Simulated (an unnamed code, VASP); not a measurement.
Ga2As: VASP beside the unnamed code

```
CELL_PARAMETERS angstrom
3.15044 -2.56611 0.00609
3.15044 2.56611 0.00609
-2.49603 0.00000 7.61206
ATOMIC_POSITIONS crystal
Ga 0.70927 0.70927 0.85558
Ga 0.72133 0.72133 0.46395
Ga 0.29073 0.29073 0.14442
Ga 0.27867 0.27867 0.53605
As 0.90299 0.90299 0.20266
As 0.09701 0.09701 0.79734
```

Change from the starting cell: the structure that the rattled cell fell into.

Alike in both runs: functional PBE; k mesh 10 × 10 × 6; occupations gaussian, width 0.1 eV; no spin polarisation.

The unnamed code relaxed the structure, and its values are those at the end. VASP's run is a single point on that final structure, the one shown.

|  | VASP | unnamed code |
| --- | --- | --- |
| version | VASP 6.6.1 | unnamed code |
| potentials or method | VASP PAW PBE potentials, release 64 (Ga_d, As) | scalar-relativistic, plane waves, PAW |
| plane-wave cutoff (eV) | 520 | 420 |
| valence electrons in the cell | 62 | 82 |

VASP gave:

| Property | Result |
| --- | --- |
| gap on the k mesh at the Fermi level (eV) | none |
| pressure (GPa) | 0.1 |
| rms of the force components (eV/Å) | 0.003 |

Q: Estimate the unnamed code's values.

A: gap on the k mesh at the Fermi level (eV): none; pressure (GPa): 0.0; rms of the force components (eV/Å): 0.001.

A gap of «none» marks a metal or a gap that the smearing closes. VASP's potentials hold 62 valence electrons a cell and the unnamed code's 82, so a difference there can come from the potentials and not from the codes.

Cost of the runs:

|  | VASP | unnamed code |
| --- | --- | --- |
| wall time | not given | 154 s |
| run on | 1 core | 1 thread |
| processor | AMD EPYC 9R45 (Zen 5) | AMD EPYC 9R45 (Zen 5) |
| launch command | `mpirun -np 1 vasp_std > vasp.out` | `dft run input.yaml --threads 1 --pin off --max-ram 2560MiB --backend cpu --events-out ev --progress --plain --runs-dir out` |

Each run was timed once on a shared host, so it is rough. The unnamed code's time covers its whole relaxation, of 7 steps. The unnamed code was a development build.
